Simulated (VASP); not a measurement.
# CsMgBiO3 (P1) in VASP: a series of runs, part 2 of 2

VASP 6.6.1.

**3. Single point, LDA (atoms moved at random)**

INCAR reads:

```
SYSTEM = CsMgBiO3
PREC = Accurate ; ENCUT = 520
EDIFF = 1E-7 ; ISMEAR = 0
SIGMA = 0.05 ; LREAL = .FALSE.
LASPH = .TRUE. ; NELM = 80
ALGO = Normal ; ISIF = 2
LWAVE = .FALSE. ; LCHARG = .FALSE.
GGA = CA ; NBANDS = 31
```

KPOINTS reads:

```
regular mesh
0
G
  6 6 6
  0 0 0
```

POSCAR reads:

```
CsMgBiO3
1.0
    3.1395751303      1.8126345466      3.7656394273
   -3.1395751303      1.8126345466      3.7656394273
    0.0000000000     -3.6252690932      3.7656394273
Cs Mg Bi O
1 1 1 3
Direct
    0.8988093618      0.9047567307      0.8942882155
    0.3021453412      0.3101080479      0.3113553006
    0.5685049073      0.5584247797      0.5688350371
    0.5014376197      0.9798119399      0.5021406074
    0.4971027527      0.4968398626      0.9746108541
    0.9817944975      0.4998531193      0.4985644656
```

Potentials or basis: VASP PAW LDA potentials, release 64 (Cs_sv, Mg, Bi_d, O).

Launch:

```console
cat potpaw_LDA.64/Cs_sv/POTCAR potpaw_LDA.64/Mg/POTCAR potpaw_LDA.64/Bi_d/POTCAR potpaw_LDA.64/O/POTCAR > POTCAR
mpirun -np 1 vasp_std > vasp.out
```

OUTCAR:

```text
SYSTEM = CsMgBiO3
   PREC = Accurate
   ENCUT = 520
   EDIFF = 1E-7
   ISMEAR = 0
   LREAL = .FALSE.
   LASPH = .TRUE.
   NELM = 80
   ISIF = 2
   GGA = CA

 ion  position               nearest neighbor table
   1  0.899  0.905  0.894-
   2  0.302  0.310  0.311-   6 1.86   4 1.92   5 1.92   3 2.91   3 3.68   3 3.73   3 3.77
   3  0.569  0.558  0.569-   5 2.00   6 2.04   4 2.08   2 2.91   2 3.68   2 3.73   2 3.77
   4  0.501  0.980  0.502-   2 1.92   3 2.08
   5  0.497  0.497  0.975-   2 1.92   3 2.00
   6  0.982  0.500  0.499-   2 1.86   3 2.04

  LATTYP: Found a trigonal (rhomboedric) cell.
 ALAT       =     5.2271040065
 COS(alpha) =     0.2784781741

  Lattice vectors:

 A1 = (   3.1395751303,   1.8126345466,   3.7656394273)
 A2 = (  -3.1395751303,   1.8126345466,   3.7656394273)
 A3 = (   0.0000000000,  -3.6252690932,   3.7656394273)

Analysis of symmetry for initial positions (statically):
=====================================================================
 Subroutine PRICEL returns:
 Original cell was already a primitive cell.

 Routine SETGRP: Setting up the symmetry group for a
 trigonal (rhombohedral) supercell.

 Subroutine GETGRP returns: Found  1 space group operations
 (whereof  1 operations were pure point group operations)
 out of a pool of 12 trial point group operations.

The static configuration has the point symmetry C_1 .

Analysis of symmetry for dynamics (positions and initial velocities):
=====================================================================
 Subroutine PRICEL returns:
 Original cell was already a primitive cell.

 Routine SETGRP: Setting up the symmetry group for a
 trigonal (rhombohedral) supercell.

 Subroutine GETGRP returns: Found  1 space group operations
 (whereof  1 operations were pure point group operations)
 out of a pool of 12 trial point group operations.

The dynamic configuration has the point symmetry C_1 .
[... 121 lines left out ...]
   EFERMI =   0.00;   METHOD = LEGACY
   ISMEAR =     0;   SIGMA  =   0.05  broadening in eV -4-tet -1-fermi 0-gaus
   EFERMI_NEDOS =   21; number of points for ismear=-14 and -15
   IALGO  =     38    algorithm
   IMIX   =      4    mixing-type and parameters
     AMIX     =   0.40;   BMIX     =  1.00
     AMIX_MAG =   1.60;   BMIX_MAG =  1.00
  volume/ion in A,a.u.               =      21.43       144.62
  Fermi-wavevector in a.u.,A,eV,Ry     =   1.145079  2.163885 17.840031  1.311205
  Thomas-Fermi vector in A             =   2.281768
   LORBIT       =      0    0 simple, 1 ext, 2 COOP (PROOUT), +10 PAW based schemes
   GGA     = CA    functional components
   LHFCALC =     F    Hartree Fock is set to
   AEXX    =    0.0000 exact exchange contribution
   IVDW    =     0    specifies the selected vdW correction
   LEPSILON=     F    determine dielectric tensor
   LRPA    =     F    only Hartree local field effects (RPA)
 non-spin polarized calculation
 Gauss-broadening in eV      SIGMA  =   0.05
  energy-cutoff  :      520.00
  volume of cell :      128.58
 maximum number of plane-waves:      3494
   NGX = 19   NGY = 19   NGZ = 19

 number of electron      44.0000004 magnetization

 Free energy of the ion-electron system (eV)
  ---------------------------------------------------
  ext. energy  EPLUGINS =         0.00000000
  ---------------------------------------------------
  free energy    TOTEN  =       -34.14878126 eV

  energy without entropy =      -34.14878126  energy(sigma->0) =      -34.14878126

 E-fermi :   2.2858     XC(G=0):  -9.1254

 val. band max:        2.0098166663   @ k =   0.5000   0.5000   0.5000
 cond. band min:       4.5714668929   @ k =   0.5000  -0.3333   0.5000
 fundamental gap:      2.5616502266
 Fermi energy:         2.2858111676

 k-point     1 :       0.0000    0.0000    0.0000
  band No.  band energies     occupation
      1     -20.3881      2.00000
      2     -20.3006      2.00000
      3     -19.9861      2.00000
      4     -19.9581      2.00000
      5     -19.9517      2.00000
      6     -18.5273      2.00000
[... 805 lines left out ...]
     30       9.5976      0.00000
     31       9.9406      0.00000

 [... further k-points ...]
[... 5 lines left out ...]
  --------------------------------------------------------------------------------------
  -------------------------------------------------------------------------------------
  Total       -0.2396564      0.0940900      0.1074569      0.6407849     -0.8740480      0.4232473
  in kB       -2.9862662      1.1724193      1.3389785      7.9845738    -10.8911751      5.2739213
  external PRESSURE =      -0.1582895 kB  Pullay stress =       0.0000000 kB

 VOLUME and BASIS-vectors are now :
 -----------------------------------------------------------------------------
  energy-cutoff  :      520.00
  volume of cell :      128.58
      direct lattice vectors                 reciprocal lattice vectors
     3.139575130  1.812634547  3.765639427     0.159257218  0.091947198  0.088519716
    -3.139575130  1.812634547  3.765639427    -0.159257218  0.091947198  0.088519716
     0.000000000 -3.625269093  3.765639427     0.000000000 -0.183894395  0.088519716

 POSITION                                       TOTAL-FORCE (eV/Angst)
 -----------------------------------------------------------------------------------
     -0.01867      0.02717     10.15915         0.075369     -0.106463     -0.012432
     -0.02500     -0.01896      3.47798         0.634518      0.358840      0.079274
      0.03165     -0.01947      6.38564        -0.590174      0.860228     -0.244813
     -1.50189      0.86457      7.46873        -0.256044      0.118627     -0.266941
      0.00083     -1.73157      7.41286         0.031529     -1.216561      0.355430
      1.51309      0.87826      7.45676         0.104802     -0.014670      0.089482
 -----------------------------------------------------------------------------------
    total drift:                                0.000744     -0.000191     -0.001077

  FREE ENERGIE OF THE ION-ELECTRON SYSTEM (eV)
  ---------------------------------------------------
  free  energy   TOTEN  =       -34.1487812551 eV

  energy  without entropy=      -34.1487812551  energy(sigma->0) =      -34.14878126
```

OSZICAR:

```text
N       E                     dE             d eps       ncg     rms          rms(c)
DAV:   1     0.409392531329E+03    0.40939E+03   -0.21119E+04  6944   0.139E+03
DAV:   2     0.719990842052E+01   -0.40219E+03   -0.38103E+03  7830   0.360E+02
DAV:   3    -0.403384959811E+02   -0.47538E+02   -0.46863E+02  8321   0.134E+02
DAV:   4    -0.419596310884E+02   -0.16211E+01   -0.16150E+01  8447   0.286E+01
DAV:   5    -0.420110631582E+02   -0.51432E-01   -0.51427E-01  9185   0.485E+00    0.152E+01
DAV:   6    -0.343000770695E+02    0.77110E+01   -0.33508E+01 10693   0.646E+01    0.551E+00
DAV:   7    -0.343354606410E+02   -0.35384E-01   -0.46354E+00  7595   0.115E+01    0.338E+00
DAV:   8    -0.342145620417E+02    0.12090E+00   -0.11863E+00  8258   0.685E+00    0.172E+00
DAV:   9    -0.341460239434E+02    0.68538E-01   -0.28075E-01 10259   0.357E+00    0.284E-01
DAV:  10    -0.341480757539E+02   -0.20518E-02   -0.20453E-02  7434   0.754E-01    0.130E-01
DAV:  11    -0.341487788321E+02   -0.70308E-03   -0.14673E-03  9761   0.257E-01    0.464E-02
DAV:  12    -0.341487668941E+02    0.11938E-04   -0.28901E-04  8400   0.112E-01    0.178E-02
DAV:  13    -0.341487809511E+02   -0.14057E-04   -0.57367E-05  8120   0.436E-02    0.116E-02
DAV:  14    -0.341487809531E+02   -0.19622E-08   -0.13476E-05  9296   0.263E-02    0.344E-03
DAV:  15    -0.341487812040E+02   -0.25098E-06   -0.15079E-06  8000   0.808E-03    0.133E-03
DAV:  16    -0.341487812551E+02   -0.51021E-07   -0.33801E-07  7765   0.419E-03
   1 F= -.34148781E+02 E0= -.34148781E+02  d E =-.764438E-17
```

It took 13 min on 1 thread of Intel Xeon 8259CL, shared host; peak memory 0.51 GiB.

What came out:

```yaml
Free_energy: -34.1488 eV
Pressure: 0.0 GPa
Largest_force: 1.268 eV/Å
Band_gap_on_the_k_mesh: 2.56 eV (least direct gap 2.57 eV)
```

Forces on the atoms (eV/Å):
```
Cs   0.075 -0.106 -0.012
Mg   0.635  0.359  0.079
Bi  -0.590  0.860 -0.245
O   -0.256  0.119 -0.267
O    0.032 -1.217  0.355
O    0.105 -0.015  0.089
```

Caveat: the cell differs from its parent crystal (atoms moved at random); spin-orbit coupling is left out, which moves the levels of the heavy elements; forces of over 1 eV/Å act on the atoms, so gaps and moduli don't describe the material at rest. A k mesh can miss the band edges.
